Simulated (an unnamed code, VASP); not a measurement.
One calculation of Ti, two programs

```xyz
1
Lattice="0.0000 2.0247 2.1873 2.0247 0.0000 2.1873 2.0247 2.0247 0.0000" Properties=species:S:1:pos:R:3 pbc="T T T"
Ti    0.0000    0.0000    0.0000
```

Alike in both runs: task single point; functional LDA; k mesh 22 × 22 × 22; occupations gaussian, width 0.15 eV; no spin polarisation.

|  | VASP | unnamed code |
| --- | --- | --- |
| version | VASP 6.6.1 | unnamed code |
| potentials or method | VASP PAW LDA potentials, release 64 (Ti_sv), cutoff 520 eV | scalar-relativistic, plane waves, PAW |
| valence electrons in the cell | 12 | 12 |

VASP gave:

```
gap on the k mesh at the Fermi level (eV)                     : none
pressure (GPa)                                                : -11.5
traceless stress, the component that is largest in VASP (GPa) : -1.45
```

Problem. Which values does the unnamed code return?

Solution. gap on the k mesh at the Fermi level (eV): none; pressure (GPa): -11.4; traceless stress, the component that is largest in VASP (GPa): -1.46.

LDA's correlation is that of Perdew and Zunger in VASP and of Perdew and Wang (1992) in the unnamed code. A gap of «none» marks a metal or a gap that the smearing closes.

Run times:

- unnamed code: 3.8 s of wall time on 1 thread of an AMD EPYC 9R45 (Zen 5), started by `dft run input.yaml --threads 1 --pin off --max-ram 2048MiB --backend cpu --events-out ev --progress --plain --runs-dir out`.

Each time is that of a single run on a shared host, so it is rough. A time includes anything else that the run computed. The unnamed code was a development build. These times show the scale of the cost.
